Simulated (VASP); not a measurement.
Write the native input for VASP 6.6.1 that does the following.

```yaml
Task: relaxation of cell and atoms
Functional: r2SCAN
Potentials_or_basis: VASP PAW PBE potentials, release 64 (Na_pv)
Cutoff: 550 eV
k_mesh: 8 × 8 × 8
Occupations: fermi-dirac, width 0.05 eV
Spin: no spin polarisation
Dipole_correction: no
Further_INCAR_settings: ALGO = Normal; EDIFF = 1e-07; IBRION = 2; EDIFFG = -0.02; NSW = 50; ISIF = 3
```

Na:

```
CELL_PARAMETERS angstrom
-2.14100 2.14100 2.14100
2.14100 -2.14100 2.14100
2.14100 2.14100 -2.14100
ATOMIC_POSITIONS crystal
Na 0.00000 0.00000 0.00000
```

These files were run (other wordings do the same):

POSCAR

```
Na
1.0
   -2.1410000000      2.1410000000      2.1410000000
    2.1410000000     -2.1410000000      2.1410000000
    2.1410000000      2.1410000000     -2.1410000000
Na
1
Direct
    0.0000000000      0.0000000000      0.0000000000
```

INCAR.step1

```
SYSTEM = Na
PREC = Accurate ; ENCUT = 550
ISMEAR = -1 ; SIGMA = 0.05
LREAL = .FALSE. ; LASPH = .TRUE.
NELM = 120 ; GGA = PE
ALGO = Normal ; EDIFF = 1E-5
LWAVE = .TRUE. ; LCHARG = .FALSE.
GGA_COMPAT = .FALSE. ; IBRION = 2
ISIF = 3 ; EDIFFG = -0.005
NELMIN = 4 ; NSW = 100
```

INCAR.step2

```
SYSTEM = Na
PREC = Accurate ; ENCUT = 550
EDIFF = 1E-7 ; ISMEAR = -1
SIGMA = 0.05 ; LREAL = .FALSE.
LASPH = .TRUE. ; NELM = 120
ALGO = Normal ; ISIF = 3
LWAVE = .FALSE. ; LCHARG = .FALSE.
METAGGA = R2SCAN ; LMIXTAU = .TRUE.
IBRION = 2 ; NSW = 50
EDIFFG = -0.02 ; ISTART = 1
GGA_COMPAT = .FALSE. ; NELMIN = 4
```

KPOINTS

```
Automatic mesh
0
G
  8 8 8
  0 0 0
```

Potentials or basis: VASP PAW PBE potentials, release 64 (Na_pv).

The run is started by

```console
$ cat potpaw_PBE.64/Na_pv/POTCAR > POTCAR
$ cp INCAR.step1 INCAR
$ mpirun -np 1 vasp_std > vasp.out
$ cp INCAR.step2 INCAR
$ mpirun -np 1 vasp_std > vasp.out
```

Results of the run:

The relaxed volume is 38.32 Å³/atom, the relaxed cell is a = 3.679 Å, b = 3.679 Å, c = 3.679 Å, α = 109.47°, β = 109.47°, γ = 109.47° and the space group after relaxing (to 0.1 Å) is Im-3m (No. 229). The energy gained by relaxing is 1.2 meV/atom and the ionic steps are 4. The pressure after relaxing is 0.0 GPa and the band gap on the k mesh is zero (an odd number of electrons rules out a gap without spin polarisation).

Caveat: the PAW data sets were made with another functional, which shifts forces and pressure a little.

Wall time 2.5 min on 1 thread of Intel Xeon 8481C (shared host), peak memory 0.16 GiB.
